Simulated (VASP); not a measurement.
# Pd2Cl: single point with PBE

Crystal: Pd2Cl.

```
CELL_PARAMETERS angstrom
1.58834 0.91703 5.81594
-1.58834 0.91703 5.81594
0.00000 -1.83405 5.81594
ATOMIC_POSITIONS crystal
Pd 0.77648 0.77648 0.77648
Pd 0.22352 0.22352 0.22352
Cl 0.00000 0.00000 0.00000
```

```yaml
Program: VASP 6.6.1
Task: single point
Functional: PBE
Potentials_or_basis: VASP PAW PBE potentials, release 64 (Pd, Cl)
Cutoff: 500 eV
k_mesh: 6 × 6 × 6
Occupations: gaussian, width 0.1 eV
Spin: no spin polarisation
```

The pressure is -0.1 GPa and the largest force is 0.015 eV/Å. The band gap on the k mesh is zero (an odd number of electrons rules out a gap without spin polarisation).

Forces in eV/Å, atoms in the order of the input:
```
Pd   0.000  0.000  0.015
Pd   0.000  0.000 -0.015
Cl   0.000  0.000  0.000
```

Stress tensor (GPa, compression positive):
```
-0.18  0.00  0.00
 0.00 -0.18  0.00
 0.00  0.00  0.11
```

Levels at points of the mesh, in eV from the Fermi level:
| k point | band 11 | band 12 | band 13 | band 14 | band 15 | band 16 |
| --- | --- | --- | --- | --- | --- | --- |
| (0.00, 0.00, 0.00) | -1.31 | -1.13 | -1.13 | -0.21 | -0.21 | 6.31 |
| (0.50, 0.00, 0.00) | -0.74 | -0.42 | -0.27 | 0.42 | 3.06 | 4.33 |
| (0.50, 0.50, 0.00) | -0.96 | -0.53 | -0.29 | 0.29 | 2.10 | 4.38 |
| (0.50, 0.50, 0.50) | -1.15 | -0.64 | -0.64 | -0.08 | -0.08 | 3.07 |

Wall time 89 s on 1 thread of Intel(R) Xeon(R) Processor (Emerald Rapids), with other jobs on the host, peak memory 0.31 GiB.

Caveat: the k points lie up to 0.39 Å⁻¹ apart, too coarse for converged energies and pressures of a metal.
